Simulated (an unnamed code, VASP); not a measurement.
**GaS5: VASP beside the unnamed code**

```
CELL_PARAMETERS angstrom
4.70251 0.00000 0.00000
0.00000 4.70251 0.00000
0.00000 0.00000 6.27467
ATOMIC_POSITIONS crystal
Ga 0.50000 0.50000 0.32221
S 0.22160 0.50000 0.58099
S 0.77840 0.50000 0.58099
S 0.50000 0.22160 0.58099
S 0.50000 0.77840 0.58099
S 0.50000 0.50000 0.80552
```

Alike in both runs: task relaxation of cell and atoms; functional PBE; k mesh 4 × 4 × 4; occupations gaussian, width 0.1 eV; no spin polarisation.

|  | VASP | unnamed code |
| --- | --- | --- |
| version | VASP 6.6.1 | unnamed code |
| potentials or method | VASP PAW PBE potentials, release 64 (Ga_d, S) | scalar-relativistic, plane waves, PAW |
| plane-wave cutoff (eV) | 600 | 420 |
| valence electrons in the cell | 43 | 43 |

```csv
,VASP,unnamed code,unnamed code less VASP
"gap on the k mesh at the Fermi level, each at its own relaxed structure (eV)",none,none,-
relaxed volume (Å³/atom),39.06,39.45,+0.391
relaxed length of the cell vector where the two differ most in proportion (Å),6.727,6.798,+0.0707
```

A gap of «none» marks a metal or a gap that the smearing closes.

Noted on VASP's run: the volume moved by over 15 %.

Cost of the runs:

|  | VASP | unnamed code |
| --- | --- | --- |
| wall time | not given | 251 s |
| run on | 1 core | 1 thread |
| processor | AMD EPYC 7R13 (Zen 3) | Intel Xeon at 2.5 GHz (Skylake/Cascade Lake) |
| launch command | `mpirun -np 1 vasp_std > vasp.out` | `dft run input.yaml --threads 1 --pin off --max-ram 2560MiB --backend cpu --events-out ev --progress --plain --runs-dir out` |

Each time is that of a single run on a shared host, so it is rough. The unnamed code's time covers its whole relaxation, of 18 steps. The unnamed code was a development build.
